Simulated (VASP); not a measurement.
A run of VASP 6.6.1:

File INCAR:

```
SYSTEM = YTl4P
PREC = Accurate ; ENCUT = 500
EDIFF = 1E-6 ; ISMEAR = 0
SIGMA = 0.2 ; LREAL = .False.
LASPH = .True. ; NELM = 120
ALGO = Normal ; ISIF = 2
LWAVE = .False. ; LCHARG = .True.
GGA = PE ; LELF = .True.
LVHAR = .True. ; NBANDS = 43
GGA_COMPAT = .False.
```

The input KPOINTS:

```
regular mesh
0
Gamma
  3 3 3
  0 0 0
```

The input POSCAR:

```
YTl4P
1.0
    0.0000000000      4.3970462884      4.3970462884
    4.3970462884      0.0000000000      4.3970462884
    4.3970462884      4.3970462884      0.0000000000
Y Tl P
1 4 1
Direct
    0.2500000000      0.2500000000      0.2500000000
    0.8748752657      0.8748752657      0.8748752657
    0.8748752657      0.8748752657      0.3753742030
    0.8748752657      0.3753742030      0.8748752657
    0.3753742030      0.8748752657      0.8748752657
    0.5000000000      0.5000000000      0.5000000000
```

Potentials or basis: VASP PAW PBE potentials, release 64 (Y_sv, Tl_d, P).

Command:

```sh
$ cat potpaw_PBE.64/Y_sv/POTCAR potpaw_PBE.64/Tl_d/POTCAR potpaw_PBE.64/P/POTCAR > POTCAR
$ mpirun -np 1 vasp_std > vasp.out
```

Hardware: 1 thread of Intel Xeon 8259CL (shared host).

Estimate the wall time of this run.

It took 92 s on 1 thread of Intel Xeon 8259CL, with other jobs on the host, peak memory 0.33 GiB. Counts: scf iterations 15, k points 4.
